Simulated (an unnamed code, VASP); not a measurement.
## Be2NbP3 in VASP and in the unnamed code

Contents of INCAR:

```
SYSTEM = Be2NbP3
PREC = Accurate ; ENCUT = 600
EDIFF = 1E-7 ; ISMEAR = 0
SIGMA = 0.1 ; LREAL = .FALSE.
LASPH = .TRUE. ; NELM = 200
ALGO = Normal ; ISIF = 3
LWAVE = .FALSE. ; LCHARG = .FALSE.
ISPIN = 2 ; MAGMOM = 0 0 2.09 0 0 0
LORBIT = 11 ; LMAXMIX = 4
GGA = PE ; IBRION = 2
NSW = 100 ; EDIFFG = -0.01
GGA_COMPAT = .FALSE. ; NELMIN = 4
KPAR = 4
```

Contents of KPOINTS:

```
regular mesh
0
G
  12 12 4
  0 0 0
```

POSCAR

```
Be2NbP3
1.0
    4.2985640969      0.0000000000      0.0000000000
   -2.1492820485      3.7226657077      0.0000000000
    0.0000000000      0.0000000000      9.0668295539
Be Nb P
2 1 3
Direct
    0.0000000000      0.0000000000      0.2259117253
    0.0000000000      0.0000000000      0.7740882747
    0.0000000000      0.0000000000      0.5000000000
    0.3333333333      0.6666666667      0.0000000000
    0.6666666667      0.3333333333      0.0000000000
    0.0000000000      0.0000000000      0.0000000000
```

Input for the unnamed code:

```yaml
crystal:
  lattice:
    - [4.2985640969, 0.0, 0.0]
    - [-2.1492820485, 3.7226657077, 0.0]
    - [0.0, 0.0, 9.0668295539]
  atoms:
    - { symbol: Be, position: [0.0, 0.0, 0.2259117253] }
    - { symbol: Be, position: [0.0, 0.0, 0.7740882747] }
    - { symbol: Nb, position: [0.0, 0.0, 0.5], spin: 2.09 }
    - { symbol: P, position: [0.3333333333, 0.6666666667, 0.0] }
    - { symbol: P, position: [0.6666666667, 0.3333333333, 0.0] }
    - { symbol: P, position: [0.0, 0.0, 0.0] }
basis:
  ecutwfc: 420
kpoints:
  mp_grid: { grid: [12, 12, 4] }
hamiltonian:
  xc: pbe
scf:
  occupations: { method: gaussian, width: 0.1 }
output:
  forces: true
  stress: true
  eigenvalues: true
  populations: true
  write_density: true
  write_potential: true
  elf: true
  volumetric_format: npy
magnetization:
  spin_polarized: true
relax:
  adjacent_minimum: "off"
  f_tol: 0.01
  max_steps: 80
  cell: { stress_tol: 0.05 }
```

Alike in both runs: task relaxation of cell and atoms; functional PBE; k mesh 12 × 12 × 4; occupations gaussian, width 0.1 eV; collinear spin.

|  | VASP | unnamed code |
| --- | --- | --- |
| version | VASP 6.6.1 | unnamed code |
| potentials or method | VASP PAW PBE potentials, release 64 (Be, Nb_sv, P) | scalar-relativistic, plane waves, PAW |
| plane-wave cutoff (eV) | 600 | 420 |
| valence electrons in the cell | 32 | 32 |

```csv
,VASP,unnamed code,unnamed code less VASP
"gap on the k mesh at the Fermi level, each at its own relaxed structure (eV)",none,none,-
net moment per atom (μB),0.73,0.73,0.000
size of the moment on the site where the two differ most (μB),2.31,1.90,-0.405
relaxed volume (Å³/atom),24.16,24.18,+0.024
relaxed length of the cell vector where the two differ most in proportion (Å),4.296,4.299,+0.0026
```

Site moments also hang on the region over which each program counts them. A gap of «none» marks a metal or a gap that the smearing closes.

Time and hardware:

|  | VASP | unnamed code |
| --- | --- | --- |
| wall time | not given | 33 s |
| run on | 4 cores (one MPI rank each) | 1 thread |
| processor | AMD EPYC 7R43 (Zen 3) | Intel Xeon Platinum 8581C (Emerald Rapids) |
| launch command | `mpirun -np 4 vasp_std > vasp.out` | `dft run input.yaml --threads 1 --pin off --max-ram 2560MiB --backend cpu --events-out ev --progress --plain --runs-dir out` |

Each run was timed once on a shared host, so it is rough. The unnamed code's time covers its whole relaxation, of 2 steps. The unnamed code was a development build. These times show the scale of the cost.
